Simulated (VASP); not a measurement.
Wanted: the native input for a VASP 6.6.1 run.

| Property | Result |
| --- | --- |
| Task | single point |
| Functional | PBE |
| Potentials or basis | VASP PAW PBE potentials, release 64 (P, Ba_sv, Sb, Si) |
| Cutoff | 520 eV |
| k mesh | 3 × 2 × 3 |
| Occupations | methfessel-paxton, width 0.15 eV |
| Spin | no spin polarisation |
| Dipole correction | no |
| Further INCAR settings | LREAL = Auto; ALGO = Normal; EDIFF = 1e-06; NBANDS = 55 |

The structure of Ba2SiSb8P4 (a cell with a defect) lies in POSCAR:

```
Ba2SiSb8P4
1.0
   -3.6772470000      4.8108370000      0.0219370000
    3.5895390000     -0.0104210000     11.8124430000
    3.6815150000      4.8139740000     -0.0316710000
P Ba Sb Si
4 2 8 1
Direct
    0.3009335884      0.6133883202      0.9434229761
    0.9591895681      0.9099376725      0.2922115484
    0.7296222671      0.4207515122      0.0477717273
    0.0575990911      0.0637902868      0.6719294537
    0.1073829568      0.2474499662      0.1658703961
    0.8427564813      0.7468126780      0.8801660484
    0.0960709990      0.6043903796      0.3998427153
    0.5127258376      0.6073407225      0.4979423793
    0.5275883536      0.8989276931      0.4831499201
    0.3914504324      0.8964153596      0.1144450137
    0.8969159104      0.4075392896      0.6026103837
    0.5081613792      0.3934134549      0.5057165237
    0.4796371290      0.0944314175      0.5317968113
    0.6067521470      0.1151018345      0.8735493373
    0.8369055832      0.9750391347      0.0044646144
```

These files were run (other wordings do the same):

INCAR

```
PREC     = Accurate       # precision mode
ENCUT    = 520            # plane-wave cutoff, eV
EDIFF    = 1E-6           # SCF threshold, eV
ISMEAR   = 1              # smearing method
SIGMA    = 0.15           # smearing width, eV
LREAL    = Auto         
LASPH    = True           # aspherical terms in the spheres
NELM     = 100            # most SCF steps
ALGO     = Normal         # electronic algorithm
ISIF     = 2              # what is computed and relaxed
LWAVE    = False          # write WAVECAR
LCHARG   = True           # write CHGCAR
GGA      = PE             # functional
LELF     = True           # ELF
LVHAR    = True         
NBANDS   = 55             # bands
```

KPOINTS

```
Automatic mesh
0
Gamma
  3 2 3
```

Potentials or basis: VASP PAW PBE potentials, release 64 (P, Ba_sv, Sb, Si).

The run is started by

```sh
$ cat potpaw_PBE.64/P/POTCAR potpaw_PBE.64/Ba_sv/POTCAR potpaw_PBE.64/Sb/POTCAR potpaw_PBE.64/Si/POTCAR > POTCAR
$ mpirun -np 1 vasp_std > vasp.out
```

Results of the run:

```
Pressure               : 12.0 GPa
Largest force          : 5.899 eV/Å
Band gap on the k mesh : 0.04 eV
```

Caveat: spin-orbit coupling is left out, which moves the levels of the heavy elements.

Run time: 4 min on 1 thread of AMD EPYC 9R45 96-Core Processor (Zen 5) (shared host), peak memory 0.55 GiB.
